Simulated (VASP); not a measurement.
Write the native input for VASP 6.6.1 that does the following.

| Item | Value |
| --- | --- |
| Task | single point |
| Functional | PBEsol |
| Dispersion | D3(BJ) |
| Potentials or basis | VASP PAW PBE potentials, release 64 (Si, C) |
| Cutoff | 600 eV |
| k mesh | 8 × 8 × 6 |
| Occupations | gaussian, width 0.05 eV |
| Spin | no spin polarisation |
| Dipole correction | no |
| Further INCAR settings | ALGO = Normal; EDIFF = 1e-06; NBANDS = 16 |

The structure of SiC lies in POSCAR:

```
SiC
1.0
    3.0498692112      0.0000000000      0.0000000000
   -1.5249346056      2.6412642151      0.0000000000
    0.0000000000      0.0000000000      5.0039232335
Si C
2 2
Direct
    0.3333333333      0.6666666667      0.0045775428
    0.6666666667      0.3333333333      0.5045775428
    0.3333333333      0.6666666667      0.3804224572
    0.6666666667      0.3333333333      0.8804224572
```

The input as run:

INCAR

```
SYSTEM = SiC
PREC     = Accurate       ! precision mode
ENCUT    = 600            ! plane-wave cutoff, eV
EDIFF    = 1E-6           ! SCF threshold, eV
ISMEAR   = 0              ! smearing method
SIGMA    = 0.05           ! smearing width, eV
LREAL    = .FALSE.        ! projectors in reciprocal space
LASPH    = .TRUE.         ! aspherical terms in the spheres
NELM     = 120            ! most SCF steps
ALGO     = Normal         ! electronic algorithm
ISIF     = 2              ! what is computed and relaxed
LWAVE    = .FALSE.        ! write WAVECAR
LCHARG   = .FALSE.        ! write CHGCAR
GGA      = PS             ! functional
IVDW     = 12             ! dispersion correction
NBANDS   = 16             ! bands
GGA_COMPAT= .FALSE.
```

KPOINTS

```
Automatic mesh
0
G
  8 8 6
  0 0 0
```

Potentials or basis: VASP PAW PBE potentials, release 64 (Si, C).

Launch:

```console
$ cat potpaw_PBE.64/Si/POTCAR potpaw_PBE.64/C/POTCAR > POTCAR
$ mpirun -np 1 vasp_std > vasp.out
```

Results of the run:

```json
{"Pressure": "2.2 GPa", "Largest force": "0.004 eV/Å", "Band gap on the k mesh": "2.34 eV (least direct gap 3.90 eV)", "Dispersion energy per atom": "-0.249 eV"}
```

Caveat: the PAW data sets were made with another functional, which shifts forces and pressure a little.

It took 17 s on 1 thread of Intel(R) Xeon(R) Platinum 8259CL CPU @ 2.50GHz (Skylake/Cascade Lake), with other jobs on the host, peak memory 0.18 GiB.
